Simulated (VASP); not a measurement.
Gd:

```
Gd
1.0
    -2.02500    2.02500    2.02500
     2.02500   -2.02500    2.02500
     2.02500    2.02500   -2.02500
Gd
1
Direct
  0.00000 0.00000 0.00000
```

This isn't the form of Gd at room conditions, which is hcp.

Base run:

| Quantity | Value |
| --- | --- |
| Program | VASP 6.6.1 |
| Functional | PBE |
| Potentials or basis | VASP PAW PBE potentials, release 64 (Gd) |
| Cutoff | 520 eV |
| k mesh | 8 × 8 × 8 |
| Occupations | fermi-dirac, width 0.05 eV |
| Spin | collinear spin, ferromagnetic start |
| Starting moments | [3.5] μB |
| Fixed moment | 3.5 μB |

Its results: pressure 3.1 GPa; site moments Gd +5.24 μB.

The run is repeated on the same cell with these changes: fixed moment from 3.5 μB to 8.8 μB; moments at the start from [3.5] to [8.8]. What comes out?

Pressure 2.3 GPa; site moments Gd +7.39 μB.

Caveats: the total moment is fixed, so each spin has its own Fermi level and the state may be an excited one; the cell stands under pressure (at least some runs).

Cost: of two timed runs behind this (PBE single point), the shorter needed 35 s of wall time and the longer 41 s, on one MPI rank of AMD EPYC 9R45 (Zen 5). Launch command: `mpirun -np 1 vasp_std > vasp.out`. The hosts were shared with other jobs.
